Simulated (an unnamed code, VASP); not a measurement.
# Two plane-wave programs on Ag3Ge5Se8

```
Ge Se Ag
1.0
    -4.73837    4.73837    0.00000
    -4.73837    0.00000    4.73837
     0.00000    4.73837    4.73837
Ge Se Ag
5 8 3
Cartesian
  -7.1038 4.7390 2.3815
  -4.7288 7.0940 2.4093
  -4.7492 7.0997 7.1003
  -7.1052 7.0875 4.7474
  -4.7230 4.7461 4.7392
  -7.1190 7.1147 7.0957
  -4.7584 4.7385 7.1003
  -4.7638 7.1113 4.7233
  -7.1204 4.7447 4.7437
  -2.4159 4.7182 4.7800
  -4.7203 2.3766 4.7208
  -4.7451 4.7736 2.3788
  -2.4072 2.3777 2.3242
  -4.7244 4.7460 9.4501
  -2.3632 7.0930 4.7376
  -7.1109 4.7447 7.0999
```

Alike in both runs: task relaxation of cell and atoms; functional PBE; k mesh 3 × 3 × 3; occupations gaussian, width 0.1 eV; no spin polarisation.

|  | VASP | unnamed code |
| --- | --- | --- |
| version | VASP 6.6.1 | unnamed code |
| potentials or method | VASP PAW PBE potentials, release 64 (Ge_d, Se, Ag), cutoff 600 eV | scalar-relativistic, plane waves, PAW |
| valence electrons in the cell | 151 | 255 |

The unnamed code gave:

- gap on the k mesh at the Fermi level, each at its own relaxed structure (eV): none
- relaxed volume (Å³/atom): 21.84
- relaxed length of the cell vector where the two differ most in proportion (Å): 7.897

Which values does VASP return?

gap on the k mesh at the Fermi level, each at its own relaxed structure (eV): none; relaxed volume (Å³/atom): 21.63; relaxed length of the cell vector where the two differ most in proportion (Å): 7.860.

A gap of «none» marks a metal or a gap that the smearing closes. VASP's potentials hold 151 valence electrons a cell and the unnamed code's 255, so a difference there can come from the potentials and not from the codes.

The k mesh is coarse, so the values compare programs but aren't converged. Noted on VASP's run: the volume moved by over 15 %.

How long it took:

|  | VASP | unnamed code |
| --- | --- | --- |
| wall time | not given | 78 s |
| run on | 1 core | 4 threads |
| processor | Intel Xeon 8259CL | AMD EPYC 9R45 (Zen 5) |
| launch command | `mpirun -np 1 vasp_std > vasp.out` | `dft run input.yaml --threads 4 --pin off --max-ram 9216MiB --backend cpu --events-out ev --progress --plain --runs-dir out` |

Each time is that of a single run on a shared host, so it is rough. The unnamed code's time covers its whole relaxation, of 12 steps. The unnamed code was a development build.
